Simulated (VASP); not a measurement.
# MgSe (P6_3mc) in VASP: a series of runs

The runs below take MgSe through single point, with PBE.

Everything below comes from runs of VASP 6.6.1. Logs are shortened: lines on timing, memory, paths and dates and some standing lists are left out, and cuts for length are marked.

### 1 The cell of the first run

It takes space group P6_3mc (No. 186, hexagonal). Conventional cell: a = 4.304 Å, b = 4.304 Å, c = 6.950 Å, α = 90.00°, β = 90.00°, γ = 120.00°. Within 3.5 Å of Mg (site symmetry 3m) lie 4 Se at 2.62 to 2.63 Å. Se (site symmetry 3m) has 4 Mg at 2.62 to 2.63 Å within 3.5 Å.

### 2 Single point, PBE (volume scaled by 1.06)

Contents of INCAR:

```
SYSTEM = MgSe
  PREC = Accurate
  ENCUT = 600
  EDIFF = 1E-6
  ISMEAR = -1
  SIGMA = 0.01
  LREAL = .FALSE.
  LASPH = .TRUE.
  NELM = 120
  ALGO = Normal
  ISIF = 2
  LWAVE = .FALSE.
  LCHARG = .FALSE.
  GGA = PE
  NBANDS = 16
  GGA_COMPAT = .FALSE.
```

Contents of KPOINTS:

```
Automatic mesh
0
G
  7 7 4
  0 0 0
```

Contents of POSCAR:

```
MgSe
1.0
    4.3042621002      0.0000000000      0.0000000000
   -2.1521310501      3.7276003233      0.0000000000
    0.0000000000      0.0000000000      6.9504129063
Mg Se
2 2
Direct
    0.6666666667      0.3333333333      0.4983122400
    0.3333333333      0.6666666667      0.9983122400
    0.6666666667      0.3333333333      0.8766877600
    0.3333333333      0.6666666667      0.3766877600
```

Potentials or basis: VASP PAW PBE potentials, release 64 (Mg, Se).

Launch:

```bash
cat potpaw_PBE.64/Mg/POTCAR potpaw_PBE.64/Se/POTCAR > POTCAR
mpirun -np 1 vasp_std > vasp.out
```

OUTCAR:

```text
SYSTEM = MgSe
   PREC = Accurate
   ENCUT = 600
   EDIFF = 1E-6
   ISMEAR = -1
   LREAL = .FALSE.
   LASPH = .TRUE.
   NELM = 120
   ISIF = 2
   GGA = PE

 ion  position               nearest neighbor table
   1  0.667  0.333  0.498-   4 2.62   4 2.62   4 2.62   3 2.63
   2  0.333  0.667  0.998-   3 2.62   3 2.62   3 2.62   4 2.63
   3  0.667  0.333  0.877-   2 2.62   2 2.62   2 2.62   1 2.63
   4  0.333  0.667  0.377-   1 2.62   1 2.62   1 2.62   2 2.63

  LATTYP: Found a hexagonal cell.
 ALAT       =     4.3042621002
 C/A-ratio  =     1.6147745524

  Lattice vectors:

 A1 = (   4.3042621002,   0.0000000000,   0.0000000000)
 A2 = (  -2.1521310501,   3.7276003233,   0.0000000000)
 A3 = (   0.0000000000,   0.0000000000,   6.9504129063)

Analysis of symmetry for initial positions (statically):
=====================================================================
 Subroutine PRICEL returns:
 Original cell was already a primitive cell.

 Routine SETGRP: Setting up the symmetry group for a
 hexagonal supercell.

 Subroutine GETGRP returns: Found 12 space group operations
 (whereof  6 operations were pure point group operations)
 out of a pool of 24 trial point group operations.

The static configuration has the point symmetry C_3v.
 The point group associated with its full space group is C_6v.

Analysis of symmetry for dynamics (positions and initial velocities):
=====================================================================
 Subroutine PRICEL returns:
 Original cell was already a primitive cell.

 Routine SETGRP: Setting up the symmetry group for a
 hexagonal supercell.

 Subroutine GETGRP returns: Found 12 space group operations
 (whereof  6 operations were pure point group operations)
 out of a pool of 24 trial point group operations.

The dynamic configuration has the point symmetry C_3v.
 The point group associated with its full space group is C_6v.

 Subroutine INISYM returns: Found 12 space group operations
 (whereof  6 operations are pure point group operations),
 and found     1 'primitive' translations

----------------------------------------------------------------------------------------

                                     Primitive cell

  volume of cell :     111.5164

  direct lattice vectors                    reciprocal lattice vectors
     4.304262100  0.000000000  0.000000000     0.232327859  0.134134552  0.000000000
    -2.152131050  3.727600323  0.000000000     0.000000000  0.268269104  0.000000000
     0.000000000  0.000000000  6.950412906     0.000000000  0.000000000  0.143876344

  length of vectors
     4.304262100  4.304262100  6.950412906     0.268269104  0.268269104  0.143876344

  position of ions in fractional coordinates (direct lattice)
     0.666666667  0.333333333  0.498312240
     0.333333333  0.666666667  0.998312240
     0.666666667  0.333333333  0.876687760
     0.333333333  0.666666667  0.376687760

  ion indices of the primitive-cell ions
   primitive index   ion index
                 1           1
                 2           2
                 3           3
                 4           4

----------------------------------------------------------------------------------------

 KPOINTS: Automatic mesh

Automatic generation of k-mesh.
 Grid dimensions read from file:
 generate k-points for:    7    7    4

 Generating k-lattice:

  Cartesian coordinates                     Fractional coordinates (reciprocal lattice)
     0.033189694  0.019162079  0.000000000     0.142857143  0.000000000  0.000000000
     0.000000000  0.038324158  0.000000000     0.000000000  0.142857143  0.000000000
     0.000000000  0.000000000  0.035969086     0.000000000  0.000000000  0.250000000

  Length of vectors
     0.038324158  0.038324158  0.035969086

  Shift w.r.t. Gamma in fractional coordinates (k-lattice)
     0.000000000  0.000000000  0.000000000

 Subroutine IBZKPT returns following result:
 ===========================================

 Found     24 irreducible k-points:

 Following reciprocal coordinates:
            Coordinates               Weight
  0.000000  0.000000  0.000000      1.000000
  0.142857  0.000000  0.000000      6.000000
  0.285714  0.000000  0.000000      6.000000
  0.428571 -0.000000  0.000000      6.000000
  0.142857  0.142857  0.000000      6.000000
  0.285714  0.142857  0.000000     12.000000
[... 16 lines left out ...]
  0.428571  0.142857  0.500000      6.000000
  0.285714  0.285714  0.500000      6.000000
   k-points           NKPTS =     24   k-points in BZ     NKDIM =     24   number of bands    NBANDS=     16
   number of dos      NEDOS =    301   number of ions     NIONS =      4
   total plane-waves  NPLWV =  72576
   dimension x,y,z NGX =    36 NGY =   36 NGZ =   56
   dimension x,y,z NGXF=    72 NGYF=   72 NGZF=  112
   ions per type =               2   2
   NGX,Y,Z   is equivalent  to a cutoff of  13.90, 13.90, 13.39 a.u.
   NGXF,Y,Z  is equivalent  to a cutoff of  27.81, 27.81, 26.79 a.u.
[... 64 lines left out ...]

 k-point     1 :       0.0000    0.0000    0.0000
  band No.  band energies     occupation
      1     -11.0951      2.00000
      2     -10.5920      2.00000
      3      -2.6540      2.00000
      4      -0.0751      2.00000
      5      -0.0751      2.00000
      6       0.3362      2.00000
[... 8 lines left out ...]
     15       8.0467      0.00000
     16       8.8582      0.00000

 k-point     2 :       0.1429    0.0000    0.0000
  band No.  band energies     occupation
      1     -11.0221      2.00000
      2     -10.5559      2.00000
      3      -2.5162      2.00000
      4      -0.6735      2.00000
      5      -0.3574      2.00000
      6      -0.2300      2.00000
[... 8 lines left out ...]
     15       8.0253      0.00000
     16       8.4134      0.00000

 k-point     3 :       0.2857    0.0000    0.0000
  band No.  band energies     occupation
      1     -10.8387      2.00000
      2     -10.4826      2.00000
      3      -2.1797      2.00000
      4      -1.6330      2.00000
      5      -1.2938      2.00000
      6      -0.5143      2.00000
[... 8 lines left out ...]
     15       8.2441      0.00000
     16       9.0721      0.00000

 k-point     4 :       0.4286   -0.0000    0.0000
  band No.  band energies     occupation
      1     -10.6532      2.00000
      2     -10.4493      2.00000
      3      -2.3883      2.00000
      4      -1.9267      2.00000
      5      -1.4927      2.00000
      6      -0.7057      2.00000
[... 8 lines left out ...]
     15       8.6572      0.00000
     16       9.9870      0.00000

 k-point     5 :       0.1429    0.1429    0.0000
  band No.  band energies     occupation
      1     -10.8933      2.00000
      2     -10.5011      2.00000
      3      -2.2672      2.00000
      4      -1.2260      2.00000
      5      -1.2124      2.00000
      6      -0.4484      2.00000
[... 8 lines left out ...]
     15       8.4092      0.00000
     16       8.4828      0.00000

 k-point     6 :       0.2857    0.1429    0.0000
  band No.  band energies     occupation
      1     -10.7025      2.00000
      2     -10.4506      2.00000
      3      -2.1131      2.00000
      4      -1.8268      2.00000
      5      -1.5305      2.00000
      6      -0.8958      2.00000
[... 8 lines left out ...]
     15       8.3254      0.00000
     16       9.2259      0.00000
[... 267 lines left out ...]
 k-point    21 :       0.1429    0.1429    0.5000
  band No.  band energies     occupation
      1     -10.7053      2.00000
      2     -10.7053      2.00000
      3      -1.8503      2.00000
      4      -1.8503      2.00000
      5      -0.4673      2.00000
      6      -0.4673      2.00000
[... 8 lines left out ...]
     15       8.3789      0.00000
     16       8.3789      0.00000

 k-point    22 :       0.2857    0.1429    0.5000
  band No.  band energies     occupation
      1     -10.5780      2.00000
      2     -10.5780      2.00000
      3      -2.2732      2.00000
      4      -2.2732      2.00000
      5      -0.7384      2.00000
      6      -0.7384      2.00000
[... 8 lines left out ...]
     15       8.6274      0.00000
     16       8.6274      0.00000

 k-point    23 :       0.4286    0.1429    0.5000
  band No.  band energies     occupation
      1     -10.5186      2.00000
      2     -10.5186      2.00000
      3      -2.4711      2.00000
      4      -2.4711      2.00000
      5      -0.8832      2.00000
      6      -0.8832      2.00000
[... 8 lines left out ...]
     15       9.4916      0.00000
     16       9.4916      0.00000

 k-point    24 :       0.2857    0.2857    0.5000
  band No.  band energies     occupation
      1     -10.5045      2.00000
      2     -10.5045      2.00000
      3      -2.3268      2.00000
      4      -2.3268      2.00000
      5      -1.2747      2.00000
      6      -1.2747      2.00000
[... 8 lines left out ...]
     15       8.6578      0.00000
     16       8.6578      0.00000

------------------------ aborting loop because EDIFF is reached ----------------------------------------

  FORCE on cell =-STRESS in cart. coord.  units (eV):
  Direction    XX          YY          ZZ          XY          YZ          ZX
  --------------------------------------------------------------------------------------
  -------------------------------------------------------------------------------------
  Total       -1.0404340     -1.0404340     -1.0258203      0.0000000      0.0000000      0.0000000
  in kB      -14.9481159    -14.9481159    -14.7381579      0.0000000      0.0000000      0.0000000
  external PRESSURE =     -14.8781299 kB  Pullay stress =       0.0000000 kB

 VOLUME and BASIS-vectors are now :
 -----------------------------------------------------------------------------
  energy-cutoff  :      600.00
  volume of cell :      111.52
      direct lattice vectors                 reciprocal lattice vectors
     4.304262100  0.000000000  0.000000000     0.232327859  0.134134552  0.000000000
    -2.152131050  3.727600323  0.000000000     0.000000000  0.268269104  0.000000000
     0.000000000  0.000000000  6.950412906     0.000000000  0.000000000  0.143876344

 POSITION                                       TOTAL-FORCE (eV/Angst)
 -----------------------------------------------------------------------------------
      2.15213      1.24253      3.46348        -0.000000     -0.000000     -0.004514
     -0.00000      2.48507      6.93868        -0.000000     -0.000000     -0.004514
      2.15213      1.24253      6.09334         0.000000      0.000000      0.004514
     -0.00000      2.48507      2.61814        -0.000000     -0.000000      0.004514
 -----------------------------------------------------------------------------------
    total drift:                               -0.000000      0.000000     -0.000035

  FREE ENERGIE OF THE ION-ELECTRON SYSTEM (eV)
  ---------------------------------------------------
  free  energy   TOTEN  =       -15.0415346619 eV

  energy  without entropy=      -15.0415346619  energy(sigma->0) =      -15.04153466
```

Run time: 52 s. Hardware: 1 thread of AMD EPYC 7R43 (Zen 3), shared host; peak memory 0.22 GiB.

Results:

```yaml
Free_energy: -15.0415 eV
Pressure: -1.5 GPa
Largest_force: 0.005 eV/Å
Band_gap_on_the_k_mesh: 2.41 eV, direct
```

Forces on the atoms (eV/Å):
```
Mg   0.000  0.000 -0.005
Mg   0.000  0.000 -0.005
Se   0.000  0.000  0.005
Se   0.000  0.000  0.005
```

Levels at points of the mesh, in eV from the valence-band top:
| k point | band 4 | band 5 | band 6 | band 7 | band 8 | band 9 | band 10 | band 11 | band 12 | band 13 |
| --- | --- | --- | --- | --- | --- | --- | --- | --- | --- | --- |
| (0.00, 0.00, 0.00) | -0.47 | -0.47 | -0.06 | -0.06 | 0.00 | 2.41 | 3.75 | 6.68 | 6.68 | 7.20 |
| (0.00, 0.00, 0.50) | -1.90 | -0.27 | -0.27 | -0.27 | -0.27 | 3.93 | 3.93 | 6.76 | 6.76 | 6.88 |

### 3 Single point, PBE (zz strain of -3 %)

Contents of INCAR:

```
SYSTEM = MgSe
ALGO = Normal
EDIFF = 1E-6
ENCUT = 600
GGA = PE
GGA_COMPAT = .FALSE.
ISIF = 2
ISMEAR = -1
LASPH = .TRUE.
LCHARG = .FALSE.
LREAL = .FALSE.
LWAVE = .FALSE.
NBANDS = 16
NELM = 120
PREC = Accurate
SIGMA = 0.01
```

Contents of KPOINTS:

```
k-points
0
G
  7 7 4
  0 0 0
```

Contents of POSCAR:

```
MgSe
1.0
    4.2214672133      0.0000000000      0.0000000000
   -2.1107336067      3.6558978480      0.0000000000
    0.0000000000      0.0000000000      6.6122162951
Mg Se
2 2
Direct
    0.6666666667      0.3333333333      0.4983122400
    0.3333333333      0.6666666667      0.9983122400
    0.6666666667      0.3333333333      0.8766877600
    0.3333333333      0.6666666667      0.3766877600
```

Potentials or basis: VASP PAW PBE potentials, release 64 (Mg, Se).

Launch:

```bash
cat potpaw_PBE.64/Mg/POTCAR potpaw_PBE.64/Se/POTCAR > POTCAR
mpirun -np 1 vasp_std > vasp.out
```

Wall time 83 s (1 thread of Intel Xeon 8259CL, shared host); peak memory 0.26 GiB.

The run converged. Its results:

```
Free energy            : -14.9973 eV
Pressure               : 2.7 GPa
Largest force          : 0.281 eV/Å
Band gap on the k mesh : 2.74 eV, direct
```

Forces in eV/Å, atoms in the order of the input:
```
Mg   0.000  0.000 -0.281
Mg   0.000  0.000 -0.281
Se   0.000  0.000  0.281
Se   0.000  0.000  0.281
```

Stress tensor (GPa, compression positive):
```
1.76 0.00 0.00
0.00 1.76 0.00
0.00 0.00 4.72
```

Levels at points of the mesh, in eV from the valence-band top:
```csv
k point,band 4,band 5,band 6,band 7,band 8,band 9,band 10,band 11,band 12,band 13
"(0.00, 0.00, 0.00)",-0.66,-0.66,-0.15,-0.15,0.00,2.74,3.81,6.68,6.68,7.70
"(0.00, 0.00, 0.50)",-2.09,-0.41,-0.41,-0.41,-0.41,4.19,4.19,6.86,6.86,6.86
```

Caveat: the cell differs from its parent crystal (zz strain of -3 %).

### 4 Single point, PBE (zz strain of -1 %)

Contents of INCAR:

```
ALGO = Normal ; EDIFF = 1E-6
ENCUT = 600 ; GGA = PE
GGA_COMPAT = F ; ISIF = 2
ISMEAR = -1 ; LASPH = T
LCHARG = F ; LREAL = F
LWAVE = F ; NBANDS = 16
NELM = 120 ; PREC = Accurate
SIGMA = 0.01
```

Contents of KPOINTS:

```
k-points
0
Gamma
  7 7 4
```

Changes to POSCAR since step 3:

```diff
@@ -4,3 +4,3 @@
    -2.1107336067      3.6558978480      0.0000000000
-    0.0000000000      0.0000000000      6.6122162951
+    0.0000000000      0.0000000000      6.7485506517
 Mg Se
```

Launch:

```bash
cat potpaw_PBE.64/Mg/POTCAR potpaw_PBE.64/Se/POTCAR > POTCAR
mpirun -np 1 vasp_std > vasp.out
```

It took 88 s on 1 thread of Intel Xeon 8259CL, shared host; peak memory 0.26 GiB.

The run converged. Its results:

- Free energy: -15.0419 eV
- Pressure: 1.6 GPa
- Largest force: 0.087 eV/Å
- Band gap on the k mesh: 2.69 eV, direct

Forces on the atoms (eV/Å):
```
Mg   0.000  0.000 -0.087
Mg   0.000  0.000 -0.087
Se   0.000  0.000  0.087
Se   0.000  0.000  0.087
```

Stress tensor (GPa, compression positive):
```
1.31 0.00 0.00
0.00 1.31 0.00
0.00 0.00 2.18
```

Levels at points of the mesh, in eV from the valence-band top:
```
           k point  band 5  band 6  band 7  band 8  band 9  band 10  band 11  band 12
(0.00, 0.00, 0.00)   -0.55   -0.09   -0.09    0.00    2.69     3.89     6.76     6.76
(0.00, 0.00, 0.50)   -0.33   -0.33   -0.33   -0.33    4.18     4.18     6.95     6.95
```

Caveat: the cell differs from its parent crystal (zz strain of -1 %).

### 5 Single point, PBE (zz strain of +2 %)

Contents of INCAR:

```
SYSTEM = MgSe
ALGO     = Normal         ! electronic algorithm
EDIFF    = 1E-6           ! SCF threshold, eV
ENCUT    = 600            ! plane-wave cutoff, eV
GGA      = PE             ! functional
GGA_COMPAT= .False.      
ISIF     = 2              ! what is computed and relaxed
ISMEAR   = -1             ! smearing method
LASPH    = .True.         ! aspherical terms in the spheres
LCHARG   = .False.        ! write CHGCAR
LREAL    = .False.        ! projectors in reciprocal space
LWAVE    = .False.        ! write WAVECAR
NBANDS   = 16             ! bands
NELM     = 120            ! most SCF steps
PREC     = Accurate       ! precision mode
SIGMA    = 0.01           ! smearing width, eV
```

Contents of KPOINTS:

```
k-points
0
Gamma
  7 7 4
  0 0 0
```

Changes to POSCAR since step 4:

```diff
@@ -4,3 +4,3 @@
    -2.1107336067      3.6558978480      0.0000000000
-    0.0000000000      0.0000000000      6.7485506517
+    0.0000000000      0.0000000000      6.9530521866
 Mg Se
```

Launch:

```bash
cat potpaw_PBE.64/Mg/POTCAR potpaw_PBE.64/Se/POTCAR > POTCAR
mpirun -np 1 vasp_std > vasp.out
```

Wall time 84 s (1 thread of Intel Xeon 8259CL, shared host); peak memory 0.26 GiB.

The run converged. Its results:

| Item | Value |
| --- | --- |
| Free energy | -15.0533 eV |
| Pressure | 0.2 GPa |
| Largest force | 0.109 eV/Å |
| Band gap on the k mesh | 2.60 eV, direct |

Forces in eV/Å, atoms in the order of the input:
```
Mg   0.000  0.000  0.109
Mg   0.000  0.000  0.109
Se   0.000  0.000 -0.109
Se   0.000  0.000 -0.109
```

Stress tensor (GPa, compression positive):
```
 0.69  0.00  0.00
 0.00  0.69  0.00
 0.00  0.00 -0.85
```

Levels at points of the mesh, in eV from the valence-band top:
| k point | band 6 | band 7 | band 8 | band 9 | band 10 | band 11 |
| --- | --- | --- | --- | --- | --- | --- |
| (0.00, 0.00, 0.00) | 0.00 | 0.00 | 0.00 | 2.60 | 3.99 | 6.87 |
| (0.00, 0.00, 0.50) | -0.21 | -0.21 | -0.21 | 4.16 | 4.16 | 6.87 |

Caveat: the cell differs from its parent crystal (zz strain of +2 %).

### 6 Summary

| cell | gap on the mesh (eV) | pressure (GPa) | largest force (eV/Å) |
| --- | --- | --- | --- |
| a = 4.304, b = 4.304, c = 6.950 Å, angles 90.0, 90.0, 120.0°, 4 atoms | 2.41 | -1.5 | - |
| a = 4.221, b = 4.221, c = 6.612 Å, angles 90.0, 90.0, 120.0°, 4 atoms | 2.74 | 2.7 | 0.28 |
| a = 4.221, b = 4.221, c = 6.749 Å, angles 90.0, 90.0, 120.0°, 4 atoms | 2.69 | 1.6 | 0.09 |
| a = 4.221, b = 4.221, c = 6.953 Å, angles 90.0, 90.0, 120.0°, 4 atoms | 2.60 | 0.2 | 0.11 |

Alike in all rows: task single point; level PBE; potentials or basis VASP PAW PBE potentials, release 64 (Mg, Se); no spin polarisation; k mesh 7 × 7 × 4; cutoff (eV) 600; smearing fermi-dirac 0.01 eV.

Absolute energies hang on the potentials; compare differences alone.
